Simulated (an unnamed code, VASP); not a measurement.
# Pb2S in VASP and in the unnamed code

```xyz
3
Lattice="0.0000 3.5598 3.5598 3.5598 0.0000 3.5598 3.5598 3.5598 0.0000" Properties=species:S:1:pos:R:3 pbc="T T T"
Pb    1.7799    1.7799    1.7799
Pb    5.3397    5.3397    5.3397
S     0.0000    0.0000    0.0000
```

Alike in both runs: functional r2SCAN; k mesh 4 × 4 × 4; no spin polarisation.

The unnamed code relaxed the structure, and its values are those at the end. VASP's run is a single point on that final structure, the one shown.

|  | VASP | unnamed code |
| --- | --- | --- |
| version | VASP 6.6.1 | unnamed code |
| potentials or method | VASP PAW PBE potentials, release 64 (Pb_d, S) | PAW plane waves |
| plane-wave cutoff (eV) | 550 | 500 |
| occupations | fermi-dirac, width 0.1 eV | fermi-dirac |
| valence electrons in the cell | 34 | 34 |

```tsv
	VASP	unnamed code	unnamed code less VASP
gap on the k mesh at the Fermi level (eV)	none	none	-
pressure (GPa)	0.0	0.0	-0.01
```

VASP's potentials were made for PBE, not for r2SCAN. A gap of «none» marks a metal or a gap that the smearing closes.

The k mesh is coarse, so the values compare programs but aren't converged. Spin-orbit coupling is off throughout.

Run times:

- unnamed code: 8 s of wall time on 1 thread of an Intel Xeon 6975P-C (Granite Rapids), started by `dft run input.yaml --threads 1 --pin off --max-ram 2560MiB --backend cpu --events-out ev --progress --plain --runs-dir out`.

Each run was timed once on a host shared with other jobs, which can slow it. The unnamed code's time covers its whole relaxation, of 4 steps. The unnamed code was a development build.
